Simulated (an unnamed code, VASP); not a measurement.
PbSe: VASP beside the unnamed code

Contents of INCAR:

```
SYSTEM = PbSe
ALGO = Normal
EDIFF = 1E-6
ENCUT = 500
GGA = PS
GGA_COMPAT = .FALSE.
ISIF = 2
ISMEAR = 0
IVDW = 13
LASPH = .TRUE.
LCHARG = .FALSE.
LREAL = .FALSE.
LWAVE = .FALSE.
NBANDS = 17
NELM = 120
PREC = Accurate
SIGMA = 0.05
```

KPOINTS

```
k-points
0
G
  8 8 8
  0 0 0
```

The input POSCAR:

```
PbSe
1.0
    0.0000000000      3.0606500000      3.0606500000
    3.0606500000      0.0000000000      3.0606500000
    3.0606500000      3.0606500000      0.0000000000
Pb Se
1 1
Direct
    0.0304000000      0.0044680000     -0.0152380000
    0.5049180000      0.4950760000      0.4951550000
```

input.yaml

```yaml
crystal:
  lattice:
    - [0.0, 3.06065, 3.06065]
    - [3.06065, 0.0, 3.06065]
    - [3.06065, 3.06065, 0.0]
  atoms:
    - { symbol: Pb, position: [0.0304, 0.004468, -0.015238] }
    - { symbol: Se, position: [0.504918, 0.495076, 0.495155] }
hamiltonian:
  xc: pbesol
  pseudopotentials: { kind: paw }
  dispersion: d4
kpoints:
  mp_grid: { grid: [8, 8, 8] }
scf:
  occupations: { method: gaussian, width: 0.05 }
output:
  forces: true
  stress: true
  eigenvalues: true
  write_density: true
  write_potential: true
  elf: true
  volumetric_format: npy
```

Change from the starting cell: atoms moved at random, drawn with an rms of 0.1 Å.

Alike in both runs: functional PBEsol; dispersion D4; k mesh 8 × 8 × 8; occupations gaussian, width 0.05 eV; no spin polarisation.

|  | VASP | unnamed code |
| --- | --- | --- |
| version | VASP 6.6.1 | unnamed code |
| potentials or method | VASP PAW PBE potentials, release 64 (Pb_d, Se) | unnamed-code PAW |
| plane-wave cutoff (eV) | 500 | 420 |
| valence electrons in the cell | 20 | 30 |
| task | single point | electron localisation function |

|  | VASP | unnamed code | unnamed code less VASP |
| --- | --- | --- | --- |
| gap on the k mesh at the Fermi level (eV) | 0.28 | 0.28 | -0.003 |
| least direct gap on the mesh (eV) | 0.28 | 0.28 | -0.003 |
| pressure (GPa) | -1.5 | -1.5 | 0.00 |
| traceless stress, the component that is largest in VASP (GPa) | 0.29 | 0.28 | -0.003 |
| rms of the force components (eV/Å) | 0.039 | 0.038 | -0.0015 |

VASP's potentials were made for PBE, not for PBEsol. Atom by atom the forces differ by 0.002 eV/Å (rms over components). VASP's potentials hold 20 valence electrons a cell and the unnamed code's 30, so a difference there can come from the potentials and not from the codes.

Spin-orbit coupling is off throughout.

How long it took:

|  | VASP | unnamed code |
| --- | --- | --- |
| wall time | not given | 26 s |
| run on | 1 core | 1 thread |
| processor | virtual AMD Turin | Intel Xeon at 2.3 GHz |
| launch command | `mpirun -np 1 vasp_std > vasp.out` | `dft run input.yaml --threads 1 --pin off --max-ram 3584MiB --backend cpu --events-out ev --progress --plain --runs-dir out` |

Each time is that of a single run on a host shared with other jobs, which can slow it. A run may also have computed things that aren't shown. The unnamed code was a development build. These times show the scale of the cost.
